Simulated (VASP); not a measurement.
# C (Fd-3m) in VASP: a series of runs, part 2 of 2

VASP 6.6.1.

### Step 3. Relaxation of cell and atoms, r2SCAN

This run uses another cell than the first one, of 11.05 Å³/atom, 1.959 times its volume.

POSCAR reads:

```
C
1.0
    0.0000000000      2.2271823685      2.2271823685
    2.2271823685      0.0000000000      2.2271823685
    2.2271823685      2.2271823685      0.0000000000
C
2
Direct
    0.0000000000      0.0000000000      0.0000000000
    0.2500000000      0.2500000000      0.2500000000
```

INCAR.step1 reads:

```
SYSTEM = C
PREC = Accurate
ENCUT = 600
ISMEAR = 0
SIGMA = 0.1
LREAL = .FALSE.
LASPH = .TRUE.
NELM = 100
GGA = PE
ALGO = Normal
EDIFF = 1E-4
LWAVE = .TRUE.
LCHARG = .FALSE.
```

INCAR.step2 reads:

```
SYSTEM = C
PREC = Accurate
ENCUT = 600
EDIFF = 1E-6
ISMEAR = 0
SIGMA = 0.1
LREAL = .FALSE.
LASPH = .TRUE.
NELM = 100
ALGO = Normal
ISIF = 3
LWAVE = .FALSE.
LCHARG = .FALSE.
METAGGA = R2SCAN
LMIXTAU = .TRUE.
IBRION = 2
NSW = 80
EDIFFG = -0.05
ISTART = 1
```

KPOINTS reads:

```
regular mesh
0
G
  8 8 8
  0 0 0
```

Potentials or basis: VASP PAW PBE potentials, release 64 (C).

Command:

```
$ cat potpaw_PBE.64/C/POTCAR > POTCAR
$ cp INCAR.step1 INCAR
$ mpirun -np 1 vasp_std > vasp.out
$ cp INCAR.step2 INCAR
$ mpirun -np 1 vasp_std > vasp.out
```

OUTCAR:

```text
SYSTEM = C
   PREC = Accurate
   ENCUT = 600
   EDIFF = 1E-6
   ISMEAR = 0
   LREAL = .FALSE.
   LASPH = .TRUE.
   NELM = 100
   ISIF = 3
   METAGGA = R2SCAN
   IBRION = 2
   NSW = 80
   EDIFFG = -0.05
   ISTART = 1

 ion  position               nearest neighbor table
   1  0.000  0.000  0.000-   2 1.93   2 1.93   2 1.93   2 1.93
   2  0.250  0.250  0.250-   1 1.93   1 1.93   1 1.93   1 1.93

  LATTYP: Found a face centered cubic cell.
 ALAT       =     4.4543647370

  Lattice vectors:

 A1 = (   0.0000000000,   2.2271823685,   2.2271823685)
 A2 = (   2.2271823685,   0.0000000000,   2.2271823685)
 A3 = (   2.2271823685,   2.2271823685,   0.0000000000)

Analysis of symmetry for initial positions (statically):
=====================================================================
 Subroutine PRICEL returns:
 Original cell was already a primitive cell.

 Routine SETGRP: Setting up the symmetry group for a
 face centered cubic supercell.

 Subroutine GETGRP returns: Found 48 space group operations
 (whereof 24 operations were pure point group operations)
 out of a pool of 48 trial point group operations.

The static configuration has the point symmetry T_d .
 The point group associated with its full space group is O_h .

Analysis of symmetry for dynamics (positions and initial velocities):
=====================================================================
 Subroutine PRICEL returns:
 Original cell was already a primitive cell.

[... 148 lines left out ...]
--------------------------------------- Ionic step        1  -------------------------------------------

 number of electron       8.0000000 magnetization

 Free energy of the ion-electron system (eV)
  ---------------------------------------------------
  ext. energy  EPLUGINS =         0.00000000
  ---------------------------------------------------
  free energy    TOTEN  =       -14.99657570 eV

  energy without entropy =      -14.99657570  energy(sigma->0) =      -14.99657570

 E-fermi :   2.6322     XC(G=0): -10.8995

 val. band max:        2.1811932823   @ k =   0.0000   0.0000   0.0000
 cond. band min:       3.6384873158   @ k =   0.0000   0.0000   0.0000
 fundamental gap:      1.4572940334
 Fermi energy:         2.6321917806

 k-point     1 :       0.0000    0.0000    0.0000
  band No.  band energies     occupation
      1     -13.2759      2.00000
      2       2.1812      2.00000
      3       2.1812      2.00000
      4       2.1812      2.00000
      5       3.6385      0.00000
      6       6.2229      0.00000
      7       6.2229      0.00000
      8       6.2229      0.00000
[... 432 lines left out ...]
--------------------------------------- Ionic step        6  -------------------------------------------

 number of electron       8.0000000 magnetization

 Free energy of the ion-electron system (eV)
  ---------------------------------------------------
  ext. energy  EPLUGINS =         0.00000000
  ---------------------------------------------------
  free energy    TOTEN  =       -19.68584795 eV

  energy without entropy =      -19.68584795  energy(sigma->0) =      -19.68584795

 E-fermi :  10.1926     XC(G=0): -14.2753

 val. band max:        9.7609167611   @ k =   0.0000   0.0000   0.0000
 cond. band min:      14.0977029454   @ k =   0.3750   0.3750   0.0000
 fundamental gap:      4.3367861843
 Fermi energy:        10.1926368192

 k-point     1 :       0.0000    0.0000    0.0000
  band No.  band energies     occupation
      1     -12.9803      2.00000
      2       9.7609      2.00000
      3       9.7609      2.00000
      4       9.7609      2.00000
      5      15.6078      0.00000
      6      15.6078      0.00000
      7      15.6078      0.00000
      8      23.6684      0.00000
[... 282 lines left out ...]
  FREE ENERGIE OF THE ION-ELECTRON SYSTEM (eV)
  ---------------------------------------------------
  free  energy   TOTEN  =       -19.6858479490 eV

  energy  without entropy=      -19.6858479490  energy(sigma->0) =      -19.68584795

 reached required accuracy - stopping structural energy minimisation
```

OUTCAR.step1:

```text
SYSTEM = C
   PREC = Accurate
   ENCUT = 600
   ISMEAR = 0
   LREAL = .FALSE.
[... 489 lines left out ...]
      0.00000      0.00000      0.00000        -0.000000     -0.000000     -0.000000
      1.11359      1.11359      1.11359         0.000000      0.000000      0.000000
 -----------------------------------------------------------------------------------
    total drift:                                0.000000      0.000000      0.000000

  FREE ENERGIE OF THE ION-ELECTRON SYSTEM (eV)
  ---------------------------------------------------
  free  energy   TOTEN  =       -13.7722765060 eV

  energy  without entropy=      -13.7722765060  energy(sigma->0) =      -13.77227651
```

Wall time 2.1 min (1 thread of Intel Xeon 6975P-C, shared host); peak memory 0.15 GiB.

What came out:

* Free energy: -19.6858 eV
* Relaxed volume: 5.65 Å³/atom
* Relaxed cell: a = 2.519 Å, b = 2.519 Å, c = 2.519 Å, α = 60.00°, β = 60.00°, γ = 60.00°
* Space group after relaxing (to 0.05 Å): Fd-3m (No. 227)
* Energy gained by relaxing: 2344.6 meV/atom
* Ionic steps: 6
* Pressure after relaxing: 0.0 GPa
* Band gap on the k mesh: 4.34 eV, indirect (least direct gap 5.85 eV)

Step by step:
```tsv
step	energy change (eV)	largest force (eV/Å)	pressure (GPa)	volume (Å³)
1	0.0000	0.0000	-76.89	22.10
2	-3.8565	0.0000	143.46	9.11
3	-4.6887	0.0000	-2.77	11.37
4	-4.6881	0.0000	3.97	11.20
5	-4.6875	0.0000	-4.63	11.42
6	-4.6893	0.0000	0.00	11.30
```

Final structure:
```yaml
crystal:
  lattice:
    - [0.00000, 1.78119, 1.78119]
    - [1.78119, 0.00000, 1.78119]
    - [1.78119, 1.78119, 0.00000]
  atoms:
    - { symbol: C, position: [0.00000, 0.00000, 0.00000] }
    - { symbol: C, position: [0.25000, 0.25000, 0.25000] }
```

Levels at points of the mesh, in eV from the valence-band top:
| k point | band 2 | band 3 | band 4 | band 5 | band 6 | band 7 |
| --- | --- | --- | --- | --- | --- | --- |
| (0.00, 0.00, 0.00) | 0.00 | 0.00 | 0.00 | 5.85 | 5.85 | 5.85 |
| (0.50, 0.00, 0.00) | -14.08 | -2.99 | -2.99 | 8.89 | 8.89 | 9.18 |
| (0.50, 0.50, 0.00) | -13.61 | -6.68 | -6.68 | 5.01 | 5.01 | 17.93 |

Caveat: the volume moved by over 15 % at a fixed basis, so the end points are rough; the PAW data sets were made with another functional, which shifts forces and pressure a little.

### Step 4. Relaxation of cell and atoms, r2SCAN

POSCAR reads:

```
C
1.0
    0.0000000000      1.7800099145      1.7800099145
    1.7800099145      0.0000000000      1.7800099145
    1.7800099145      1.7800099145      0.0000000000
C
2
Direct
    0.0000000000      0.0000000000      0.0000000000
    0.2500000000      0.2500000000      0.2500000000
```

INCAR.step1 reads:

```
SYSTEM = C
ALGO = Normal
EDIFF = 1E-4
ENCUT = 600
GGA = PE
ISMEAR = 0
LASPH = .True.
LCHARG = .False.
LREAL = .False.
LWAVE = .True.
NELM = 100
PREC = Accurate
SIGMA = 0.02
```

INCAR.step2 reads:

```
SYSTEM = C
ALGO = Normal
EDIFF = 1E-7
EDIFFG = -0.01
ENCUT = 600
IBRION = 2
ISIF = 3
ISMEAR = 0
ISTART = 1
LASPH = .True.
LCHARG = .False.
LMIXTAU = .True.
LREAL = .False.
LWAVE = .False.
METAGGA = R2SCAN
NELM = 100
NSW = 80
PREC = Accurate
SIGMA = 0.02
```

KPOINTS reads:

```
k-points
0
Gamma
  12 12 12
  0 0 0
```

Command:

```
$ cat potpaw_PBE.64/C/POTCAR > POTCAR
$ cp INCAR.step1 INCAR
$ mpirun -np 1 vasp_std > vasp.out
$ cp INCAR.step2 INCAR
$ mpirun -np 1 vasp_std > vasp.out
```

Wall time 44 s (1 thread of Intel Xeon 6975P-C, shared host); peak memory 0.12 GiB.

The run converged. Its results:

```
Free energy                            : -19.6640 eV
Relaxed volume                         : 5.65 Å³/atom
Relaxed cell                           : a = 2.518 Å, b = 2.518 Å, c = 2.518 Å, α = 60.00°, β = 60.00°, γ = 60.00°
Space group after relaxing (to 0.05 Å) : Fd-3m (No. 227)
Energy gained by relaxing              : 0.0 meV/atom
Ionic steps                            : 3
Pressure after relaxing                : 0.0 GPa
Band gap on the k mesh                 : 4.35 eV, indirect (least direct gap 5.85 eV)
```

Final structure:
```
C
1.0
     0.00000    1.78058    1.78058
     1.78058    0.00000    1.78058
     1.78058    1.78058    0.00000
C
2
Direct
  0.00000 0.00000 0.00000
  0.25000 0.25000 0.25000
```

Levels at points of the mesh, in eV from the valence-band top:
| k point | band 2 | band 3 | band 4 | band 5 | band 6 | band 7 |
| --- | --- | --- | --- | --- | --- | --- |
| (0.00, 0.00, 0.00) | 0.00 | 0.00 | 0.00 | 5.85 | 5.85 | 5.85 |
| (0.50, 0.00, 0.00) | -14.10 | -2.99 | -2.99 | 8.90 | 8.90 | 9.19 |
| (0.50, 0.50, 0.00) | -13.62 | -6.69 | -6.69 | 5.01 | 5.01 | 17.94 |

Caveat: the PAW data sets were made with another functional, which shifts forces and pressure a little.

### Step 5. Summary

```tsv
task	cell	k mesh	cutoff (eV)	smearing	gap on the mesh (eV)	pressure (GPa)	relaxed volume (Å³/atom)
single point	a = 2.517 Å, angles 60.0°, 2 atoms	12 × 12 × 12	520	gaussian 0.02 eV	4.36	1.2	-
relaxation of cell and atoms	relaxed from a = 3.150 Å, angles 60.0°, 2 atoms	8 × 8 × 8	600	gaussian 0.1 eV	4.34	0.0	5.65
relaxation of cell and atoms	relaxed from a = 2.517 Å, angles 60.0°, 2 atoms	12 × 12 × 12	600	gaussian 0.02 eV	4.35	0.0	5.65
```

Alike in all rows: level r2SCAN; potentials or basis VASP PAW PBE potentials, release 64 (C); no spin polarisation.

Caveats: the PAW data sets were made with another functional, which shifts forces and pressure a little; the volume moved by over 15 % at a fixed basis, so the end points are rough (some runs).

Absolute energies hang on the potentials; compare differences alone.
